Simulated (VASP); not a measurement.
# AlGa3As4 (Amm2) in VASP: a series of runs

Runs on AlGa3As4. Level: PBEsol. Tasks: single point.

All numbers are computed with VASP 6.6.1; they aren't measurements. Logs are shortened: lines on timing, memory, paths and dates and some standing lists are left out, and cuts for length are marked.

## 1. The cell of the first run

It takes space group Amm2 (No. 38, orthorhombic). The conventional cell has a = 3.999 Å, b = 7.998 Å, c = 11.311 Å, α = 90.00°, β = 90.00°, γ = 90.00°. Within 3.2 Å of Al (site symmetry mm2) lie 4 As at 2.45 Å. Within 3.2 Å of Ga (site symmetry m) lie 4 As at 2.45 Å. Within 3.2 Å of Ga (site symmetry mm2) lie 4 As at 2.45 Å. As (site symmetry m) has 3 Ga at 2.45 Å and 1 Al at 2.45 Å within 3.2 Å. Within 3.2 Å of As (site symmetry mm2) lie 4 Ga at 2.45 Å. As (site symmetry mm2) has 2 Al at 2.45 Å and 2 Ga at 2.45 Å within 3.2 Å.

## 2. Single point, PBEsol

INCAR reads:

```
  PREC = Accurate
  ENCUT = 520
  EDIFF = 1E-7
  ISMEAR = 0
  SIGMA = 0.1
  LREAL = Auto
  LASPH = T
  NELM = 80
  ALGO = Normal
  ISIF = 2
  LWAVE = F
  LCHARG = T
  GGA = PS
  LELF = T
  LVHAR = T
  NBANDS = 76
```

KPOINTS reads:

```
regular mesh
0
Gamma
  4 4 4
```

POSCAR reads:

```
AlGa3As4
1.0
   -5.6554750000      5.6554750000      0.0000000000
   -5.6554750000      0.0000000000      5.6554750000
    0.0000000000      5.6554750000      5.6554750000
Al Ga As
2 6 8
Direct
    0.0000000000      0.0000000000      0.0000000000
    0.5000000000      0.0000000000      0.0000000000
    0.0000000000      0.5000000000      0.0000000000
    0.0000000000      0.0000000000      0.5000000000
    0.5000000000      0.5000000000      0.0000000000
    0.5000000000      0.0000000000      0.5000000000
    0.0000000000      0.5000000000      0.5000000000
    0.5000000000      0.5000000000      0.5000000000
    0.8750000000      0.8750000000      0.3750000000
    0.3750000000      0.8750000000      0.3750000000
    0.8750000000      0.3750000000      0.3750000000
    0.8750000000      0.8750000000      0.8750000000
    0.3750000000      0.3750000000      0.3750000000
    0.3750000000      0.8750000000      0.8750000000
    0.8750000000      0.3750000000      0.8750000000
    0.3750000000      0.3750000000      0.8750000000
```

Potentials or basis: VASP PAW PBE potentials, release 64 (Al, Ga_d, As).

Started as:

```
$ cat potpaw_PBE.64/Al/POTCAR potpaw_PBE.64/Ga_d/POTCAR potpaw_PBE.64/As/POTCAR > POTCAR
$ mpirun -np 1 vasp_std > vasp.out
```

OUTCAR:

```text
PREC = Accurate
   ENCUT = 520
   EDIFF = 1E-7
   ISMEAR = 0
   LREAL = Auto
   LASPH = T
   NELM = 80
   ISIF = 2
   GGA = PS

 ion  position               nearest neighbor table
   1  0.000  0.000  0.000-  12 2.45   9 2.45  14 2.45  15 2.45
   2  0.500  0.000  0.000-  14 2.45  12 2.45  10 2.45  16 2.45
   3  0.000  0.500  0.000-  15 2.45  12 2.45  11 2.45  16 2.45
   4  0.000  0.000  0.500-   9 2.45  10 2.45  11 2.45  12 2.45
   5  0.500  0.500  0.000-  16 2.45  14 2.45  15 2.45  13 2.45
   6  0.500  0.000  0.500-  10 2.45   9 2.45  13 2.45  14 2.45
[... 8 lines left out ...]
  15  0.875  0.375  0.875-   3 2.45   1 2.45   5 2.45   7 2.45
  16  0.375  0.375  0.875-   5 2.45   3 2.45   2 2.45   8 2.45

  LATTYP: Found a face centered cubic cell.
 ALAT       =    11.3109500000

  Lattice vectors:

 A1 = (  -5.6554750000,   5.6554750000,   0.0000000000)
 A2 = (  -5.6554750000,   0.0000000000,   5.6554750000)
 A3 = (   0.0000000000,   5.6554750000,   5.6554750000)

Analysis of symmetry for initial positions (statically):
=====================================================================
 Subroutine PRICEL returns following result:

  LATTYP: Found a base centered orthorhombic cell.
 ALAT       =     7.9980494467
 B/A-ratio  =     1.4142135624
 C/A-ratio  =     0.5000000000

  Lattice vectors:

 A1 = (  -2.8277375000,  -2.8277375000,  -5.6554750000)
 A2 = (  -2.8277375000,  -2.8277375000,   5.6554750000)
 A3 = (  -2.8277375000,   2.8277375000,   0.0000000000)

   2 primitive cells build up your supercell.

 Routine SETGRP: Setting up the symmetry group for a
 face centered cubic supercell.

 Subroutine GETGRP returns: Found  4 space group operations
 (whereof  4 operations were pure point group operations)
 out of a pool of 48 trial point group operations.

The static configuration has the point symmetry C_2v.

Analysis of symmetry for dynamics (positions and initial velocities):
=====================================================================
 Subroutine PRICEL returns following result:

  LATTYP: Found a base centered orthorhombic cell.
 ALAT       =     7.9980494467
 B/A-ratio  =     1.4142135624
 C/A-ratio  =     0.5000000000

  Lattice vectors:

 A1 = (  -2.8277375000,  -2.8277375000,  -5.6554750000)
 A2 = (  -2.8277375000,  -2.8277375000,   5.6554750000)
 A3 = (  -2.8277375000,   2.8277375000,   0.0000000000)

   2 primitive cells build up your supercell.

 Routine SETGRP: Setting up the symmetry group for a
 face centered cubic supercell.

 Subroutine GETGRP returns: Found  4 space group operations
 (whereof  4 operations were pure point group operations)
 out of a pool of 48 trial point group operations.

The dynamic configuration has the point symmetry C_2v.

 Subroutine INISYM returns: Found  4 space group operations
 (whereof  4 operations are pure point group operations),
 and found     2 'primitive' translations

----------------------------------------------------------------------------------------

                                     Primitive cell

  volume of cell :     180.8870

  direct lattice vectors                    reciprocal lattice vectors
    -2.827737500 -2.827737500 -5.655475000    -0.088409904 -0.088409904 -0.088409904
    -2.827737500 -2.827737500  5.655475000    -0.088409904 -0.088409904  0.088409904
    -2.827737500  2.827737500  0.000000000    -0.176819807  0.176819807  0.000000000

  length of vectors
     6.926514002  6.926514002  3.999024723     0.153130445  0.153130445  0.250060970

  position of ions in fractional coordinates (direct lattice)
     0.000000000  0.000000000  0.000000000
     0.000000000  0.500000000  0.500000000
     0.500000000  0.000000000  0.500000000
     0.500000000  0.500000000  1.000000000
     0.625000000  0.875000000  1.000000000
     0.625000000  0.375000000  0.500000000
     0.125000000  0.875000000  0.500000000
     0.125000000  0.375000000  1.000000000

  ion indices of the primitive-cell ions
   primitive index   ion index
                 1           1
                 2           3
                 3           4
                 4           7
                 5           9
                 6          11
                 7          12
                 8          15

----------------------------------------------------------------------------------------

 KPOINTS: regular mesh

Automatic generation of k-mesh.
 Grid dimensions read from file:
 generate k-points for:    4    4    4

 Generating k-lattice:

  Cartesian coordinates                     Fractional coordinates (reciprocal lattice)
    -0.022102476  0.022102476 -0.022102476     0.250000000  0.000000000  0.000000000
    -0.022102476 -0.022102476  0.022102476     0.000000000  0.250000000  0.000000000
     0.022102476  0.022102476  0.022102476     0.000000000  0.000000000  0.250000000

  Length of vectors
     0.038282611  0.038282611  0.038282611

  Shift w.r.t. Gamma in fractional coordinates (k-lattice)
     0.000000000  0.000000000  0.000000000

 Subroutine IBZKPT returns following result:
 ===========================================

 Found     18 irreducible k-points:

 Following reciprocal coordinates:
            Coordinates               Weight
  0.000000  0.000000  0.000000      1.000000
  0.250000  0.000000  0.000000      4.000000
  0.000000  0.250000  0.000000      4.000000
  0.500000  0.000000  0.000000      2.000000
  0.000000  0.500000  0.000000      2.000000
  0.250000  0.250000  0.000000      4.000000
[... 10 lines left out ...]
 -0.250000  0.500000  0.250000      4.000000
  0.500000  0.250000 -0.250000      2.000000
   k-points           NKPTS =     18   k-points in BZ     NKDIM =     18   number of bands    NBANDS=     76
   number of dos      NEDOS =    301   number of ions     NIONS =     16
   total plane-waves  NPLWV = 216000
   dimension x,y,z NGX =    60 NGY =   60 NGZ =   60
   dimension x,y,z NGXF=   120 NGYF=  120 NGZF=  120
   ions per type =               2   6   8
   NGX,Y,Z   is equivalent  to a cutoff of  12.47, 12.47, 12.47 a.u.
   NGXF,Y,Z  is equivalent  to a cutoff of  24.94, 24.94, 24.94 a.u.
 SYSTEM =  unknown system
   PREC   = accura    normal or accurate (medium, high low for compatibility)
   ISTART =      0    job   : 0-new  1-cont  2-samecut
   ICHARG =      2    charge: 1-file 2-atom 10-const
   ISPIN  =      1    spin polarized calculation?
   LNONCOLLINEAR =      F non collinear calculations
   LSORBIT =      F    spin-orbit coupling
   LASPH  =      T    aspherical Exc in radial PAW
   ENCUT  =  520.0 eV  38.22 Ry    6.18 a.u.  14.87 14.87 14.87*2*pi/ulx,y,z
   NELM   =     80;   NELMIN=  2; NELMDL= -5     # of ELM steps
   EDIFF  = 0.1E-06   stopping-criterion for ELM
   LREAL  =      T    real-space projection
   EDIFFG = 0.1E-05   stopping-criterion for IOM
   NSW    =      0    number of steps for IOM
   IBRION =     -1    ionic relax: 0-MD 1-quasi-New 2-CG
   NFREE  =      0    steps in history (QN), initial steepest desc. (CG)
   ISIF   =      2    stress and relaxation
   ISYM   =      2    0-nonsym 1-usesym 2-fastsym
   POTIM  = 0.5000    time-step for ionic-motion
   TEBEG  =    0.0;   TEEND  =   0.0 temperature during run
   PSTRESS=    0.0 pullay stress
   NELECT =     124.0000    total number of electrons
   NUPDOWN=      -1.0000    fix difference up-down
   EMIN   =  10.00;   EMAX   =-10.00  energy-range for DOS
   EFERMI =   0.00;   METHOD = LEGACY
   ISMEAR =     0;   SIGMA  =   0.10  broadening in eV -4-tet -1-fermi 0-gaus
   EFERMI_NEDOS =   21; number of points for ismear=-14 and -15
   IALGO  =     38    algorithm
   IMIX   =      4    mixing-type and parameters
     AMIX     =   0.40;   BMIX     =  1.00
     AMIX_MAG =   1.60;   BMIX_MAG =  1.00
  volume/ion in A,a.u.               =      22.61       152.59
  Fermi-wavevector in a.u.,A,eV,Ry     =   1.145697  2.165053 17.859290  1.312621
  Thomas-Fermi vector in A             =   2.282384
   LORBIT       =      0    0 simple, 1 ext, 2 COOP (PROOUT), +10 PAW based schemes
   GGA     = PS    functional components
   LHFCALC =     F    Hartree Fock is set to
   AEXX    =    0.0000 exact exchange contribution
   IVDW    =     0    specifies the selected vdW correction
   LEPSILON=     F    determine dielectric tensor
   LRPA    =     F    only Hartree local field effects (RPA)
 non-spin polarized calculation
 Gauss-broadening in eV      SIGMA  =   0.10
  energy-cutoff  :      520.00
  volume of cell :      361.77
 maximum number of plane-waves:      9781
   NGX = 29   NGY = 29   NGZ = 29

 number of electron     123.9999965 magnetization

 Free energy of the ion-electron system (eV)
  ---------------------------------------------------
  ext. energy  EPLUGINS =         0.00000000
  ---------------------------------------------------
  free energy    TOTEN  =       -74.61128544 eV

  energy without entropy =      -74.61128542  energy(sigma->0) =      -74.61128543

 E-fermi :   4.1490     XC(G=0):  -9.6280

 val. band max:        3.8068099132   @ k =   0.0000   0.0000   0.0000
 cond. band min:       4.4832207709   @ k =   0.0000   0.0000   0.0000
 fundamental gap:      0.6764108576
 Fermi energy:         4.1489540166

 k-point     1 :       0.0000    0.0000    0.0000
  band No.  band energies     occupation
      1     -10.9752      2.00000
      2     -10.9716      2.00000
      3     -10.9522      2.00000
      4     -10.9362      2.00000
      5     -10.9260      2.00000
      6     -10.9226      2.00000
[... 66 lines left out ...]
     73       5.9876      0.00000
     74       7.6328      0.00000

 k-point     2 :       0.2500    0.0000    0.0000
  band No.  band energies     occupation
      1     -10.9701      2.00000
      2     -10.9679      2.00000
      3     -10.9463      2.00000
      4     -10.9337      2.00000
      5     -10.9259      2.00000
      6     -10.9245      2.00000
[... 1224 lines left out ...]
 k-point    18 :       0.5000    0.2500   -0.2500
  band No.  band energies     occupation
      1     -10.9615      2.00000
      2     -10.9615      2.00000
      3     -10.9349      2.00000
      4     -10.9349      2.00000
      5     -10.9229      2.00000
      6     -10.9229      2.00000
[... 66 lines left out ...]
     73       7.6381      0.00000
     74       7.6381      0.00000
 [bands above 74 left out]

------------------------ aborting loop because EDIFF is reached ----------------------------------------

  FORCE on cell =-STRESS in cart. coord.  units (eV):
  Direction    XX          YY          ZZ          XY          YZ          ZX
  --------------------------------------------------------------------------------------
  -------------------------------------------------------------------------------------
  Total        1.1116497      1.1116497      1.0851179      0.0270776      0.0000000      0.0000000
  in kB        4.9231298      4.9231298      4.8056291      0.1199180      0.0000000      0.0000000
  external PRESSURE =       4.8839629 kB  Pullay stress =       0.0000000 kB

 VOLUME and BASIS-vectors are now :
 -----------------------------------------------------------------------------
  energy-cutoff  :      520.00
  volume of cell :      361.77
      direct lattice vectors                 reciprocal lattice vectors
    -5.655475000  5.655475000  0.000000000    -0.088409904  0.088409904 -0.088409904
    -5.655475000  0.000000000  5.655475000    -0.088409904 -0.088409904  0.088409904
     0.000000000  5.655475000  5.655475000     0.088409904  0.088409904  0.088409904

 POSITION                                       TOTAL-FORCE (eV/Angst)
 -----------------------------------------------------------------------------------
      0.00000      0.00000      0.00000        -0.000000      0.000000     -0.039035
     -2.82774      2.82774      0.00000        -0.000000      0.000000     -0.039035
     -2.82774      0.00000      2.82774        -0.020634     -0.020634     -0.000933
      0.00000      2.82774      2.82774         0.020634      0.020634     -0.000933
     -5.65548      2.82774      2.82774        -0.020634     -0.020634     -0.000933
     -2.82774      5.65548      2.82774         0.020634      0.020634     -0.000933
[... 8 lines left out ...]
     -7.06934      9.89708      7.06934        -0.006867     -0.006867      0.005475
     -4.24161      7.06934      7.06934        -0.006867     -0.006867      0.005475
 -----------------------------------------------------------------------------------
    total drift:                                0.000002     -0.000001      0.000058

  FREE ENERGIE OF THE ION-ELECTRON SYSTEM (eV)
  ---------------------------------------------------
  free  energy   TOTEN  =       -74.6112854430 eV

  energy  without entropy=      -74.6112854178  energy(sigma->0) =      -74.61128543
```

Wall time 7.8 min (1 thread of Intel Xeon 6975P-C (Granite Rapids), shared host); peak memory 0.66 GiB.

Results:

```
Free energy            : -74.6113 eV
Pressure               : 0.5 GPa
Largest force          : 0.039 eV/Å
Band gap on the k mesh : 0.68 eV
```

Forces on the atoms (eV/Å):
```
Al   0.000  0.000 -0.039
Al   0.000  0.000 -0.039
Ga  -0.021 -0.021 -0.001
Ga   0.021  0.021 -0.001
Ga  -0.021 -0.021 -0.001
Ga   0.021  0.021 -0.001
Ga   0.000  0.000  0.022
Ga   0.000  0.000  0.022
As   0.007  0.007  0.005
As   0.007  0.007  0.005
As   0.000  0.000  0.003
As   0.000  0.000  0.004
As   0.000  0.000  0.003
As   0.000  0.000  0.004
As  -0.007 -0.007  0.005
As  -0.007 -0.007  0.005
```

Caveat: the PAW data sets were made with another functional, which shifts forces and pressure a little.

## 3. Single point, PBEsol

This run uses another cell than the first one, of 22.70 Å³/atom.

INCAR reads:

```
PREC = Accurate
ENCUT = 520
EDIFF = 1E-6
ISMEAR = 0
SIGMA = 0.02
LREAL = Auto
LASPH = True
NELM = 60
ALGO = Normal
ISIF = 2
LWAVE = False
LCHARG = False
GGA = PS
NBANDS = 76
```

KPOINTS is that of step 2.

POSCAR reads:

```
AlGa3As4
1.0
   -5.6636482603      5.6636482603      0.0000000000
   -5.6631988564      0.0004494039      5.6616378688
   -0.0004494039      5.6631988564      5.6616378688
Al Ga As
2 6 8
Direct
    0.0003246790     -0.0003246790     -0.0003246790
    0.5003246790     -0.0003246790     -0.0003246790
   -0.0000028757      0.5003214466     -0.0003156951
   -0.0000028757     -0.0003156951      0.5003214466
    0.4999971243      0.5003214466     -0.0003156951
    0.4999971243     -0.0003156951      0.5003214466
   -0.0002193114      0.5002193114      0.5002193114
    0.4997806886      0.5002193114      0.5002193114
    0.8750006820      0.8751293930      0.3748692431
    0.3750006820      0.8751293930      0.3748692431
    0.8749701442      0.3750298558      0.3750298558
    0.8749288757      0.8750711243      0.8750711243
    0.3749701442      0.3750298558      0.3750298558
    0.3749288757      0.8750711243      0.8750711243
    0.8750006820      0.3748692431      0.8751293930
    0.3750006820      0.3748692431      0.8751293930
```

Potentials or basis: VASP PAW PBE potentials, release 64 (Al, Ga_d, As).

Started as:

```
$ cat potpaw_PBE.64/Al/POTCAR potpaw_PBE.64/Ga_d/POTCAR potpaw_PBE.64/As/POTCAR > POTCAR
$ mpirun -np 1 vasp_std > vasp.out
```

It took 7.5 min on 1 thread of Intel Xeon 6975P-C (Granite Rapids), shared host; peak memory 0.66 GiB.

Results (log left out):

| Property | Result |
| --- | --- |
| Free energy | -74.6146 eV |
| Pressure | 0.2 GPa |
| Largest force | 0.005 eV/Å |
| Band gap on the k mesh | 0.66 eV |

Forces in eV/Å, atoms in the order of the input:
```
Al   0.000  0.000 -0.001
Al   0.000  0.000 -0.001
Ga   0.003  0.003 -0.003
Ga  -0.003 -0.003 -0.003
Ga   0.003  0.003 -0.003
Ga  -0.003 -0.003 -0.003
Ga   0.000  0.000 -0.001
Ga   0.000  0.000 -0.001
As   0.000  0.000  0.004
As   0.000  0.000  0.004
As   0.000  0.000  0.001
As   0.000  0.000 -0.003
As   0.000  0.000  0.001
As   0.000  0.000 -0.003
As   0.000  0.000  0.004
As   0.000  0.000  0.004
```

Levels at points of the mesh, in eV from the valence-band top:
```tsv
k point	band 59	band 60	band 61	band 62	band 63	band 64	band 65	band 66
(0.00, 0.00, 0.00)	-1.04	-0.01	-0.01	0.00	0.66	0.95	0.97	1.25
(0.50, 0.00, 0.00)	-0.63	-0.63	-0.63	-0.63	1.60	1.60	2.08	2.08
(0.00, 0.50, 0.00)	-0.70	-0.70	-0.56	-0.56	1.48	1.72	1.95	2.19
(0.50, 0.50, 0.00)	-1.16	-1.16	-1.12	-1.12	2.02	2.02	2.70	2.70
(0.00, 0.50, 0.50)	-1.15	-1.14	-1.14	-1.14	1.92	2.11	2.76	2.76
```

Caveat: the PAW data sets were made with another functional, which shifts forces and pressure a little.
